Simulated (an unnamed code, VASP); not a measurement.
**Zr3B in VASP and in the unnamed code**

Contents of INCAR:

```
ALGO     = Fast           # electronic algorithm
EDIFF    = 1E-6           # SCF threshold, eV
EDIFFG   = -0.04          # ionic threshold
ENCUT    = 600            # plane-wave cutoff, eV
GGA      = PE             # functional
IBRION   = 2              # ionic algorithm
ISIF     = 3              # what is computed and relaxed
ISMEAR   = 0              # smearing method
LASPH    = True           # aspherical terms in the spheres
LCHARG   = False          # write CHGCAR
LREAL    = False          # projectors in reciprocal space
LWAVE    = False          # write WAVECAR
NELM     = 80             # most SCF steps
NSW      = 90             # ionic steps
PREC     = Accurate       # precision mode
SIGMA    = 0.1            # smearing width, eV
```

KPOINTS

```
k-points
0
Gamma
  4 4 4
```

POSCAR

```
Zr3B
1.0
    4.7041127800      0.0000000000      0.0000000000
    0.0000000000      4.7041127800      0.0000000000
    0.0000000000      0.0000000000      4.7041127800
Zr B
6 2
Direct
    0.2500000000      0.0000000000      0.5000000000
    0.5000000000      0.7500000000      0.0000000000
    0.7500000000      0.0000000000      0.5000000000
    0.5000000000      0.2500000000      0.0000000000
    0.0000000000      0.5000000000      0.7500000000
    0.0000000000      0.5000000000      0.2500000000
    0.0000000000      0.0000000000      0.0000000000
    0.5000000000      0.5000000000      0.5000000000
```

Input for the unnamed code:

```yaml
crystal:
  lattice:
    - [4.70411278, 0.0, 0.0]
    - [0.0, 4.70411278, 0.0]
    - [0.0, 0.0, 4.70411278]
  atoms:
    - { symbol: Zr, position: [0.25, 0.0, 0.5] }
    - { symbol: Zr, position: [0.5, 0.75, 0.0] }
    - { symbol: Zr, position: [0.75, 0.0, 0.5] }
    - { symbol: Zr, position: [0.5, 0.25, 0.0] }
    - { symbol: Zr, position: [0.0, 0.5, 0.75] }
    - { symbol: Zr, position: [0.0, 0.5, 0.25] }
    - { symbol: B, position: [0.0, 0.0, 0.0] }
    - { symbol: B, position: [0.5, 0.5, 0.5] }
basis:
  ecutwfc: 420
kpoints:
  mp_grid: { grid: [4, 4, 4] }
hamiltonian:
  xc: pbe
scf:
  occupations: { method: gaussian, width: 0.1 }
  lower_state_search: "off"
output:
  forces: true
  stress: true
  eigenvalues: true
relax:
  adjacent_minimum: "off"
  f_tol: 0.04
  max_steps: 70
  cell: { stress_tol: 0.4 }
```

Change from the starting cell: species swapped into the Mo3Os type (Pm-3n, No. 223).

Alike in both runs: task relaxation of cell and atoms; functional PBE; k mesh 4 × 4 × 4; occupations gaussian, width 0.1 eV; no spin polarisation.

|  | VASP | unnamed code |
| --- | --- | --- |
| version | VASP 6.6.1 | unnamed code |
| potentials or method | VASP PAW PBE potentials, release 64 (Zr_sv, B), cutoff 600 eV | scalar-relativistic, plane waves, PAW |
| valence electrons in the cell | 78 | 78 |

VASP gave:

```
gap on the k mesh at the Fermi level, each at its own relaxed structure (eV) : none
relaxed volume (Å³/atom)                                                     : 18.33
relaxed cell length with the largest relative difference (Å)                 : 5.274
```

**Question.** Estimate the unnamed code's values.

**Answer.** gap on the k mesh at the Fermi level, each at its own relaxed structure (eV): none; relaxed volume (Å³/atom): 18.28; relaxed cell length with the largest relative difference (Å): 5.269.

A gap of «none» marks a metal or a gap that the smearing closes.

Noted on VASP's run: the volume moved by over 15 %.

Cost of the runs:

- unnamed code: 18 s of wall time on 1 thread of an Intel Xeon Platinum 8488C (Sapphire Rapids), started by `dft run input.yaml --threads 1 --pin off --max-ram 2560MiB --backend cpu --events-out ev --progress --plain --runs-dir out`.

Each run was timed once on a shared host, so it is rough. The unnamed code's time covers its whole relaxation, of 6 steps. The unnamed code was a development build. These times show the scale of the cost.
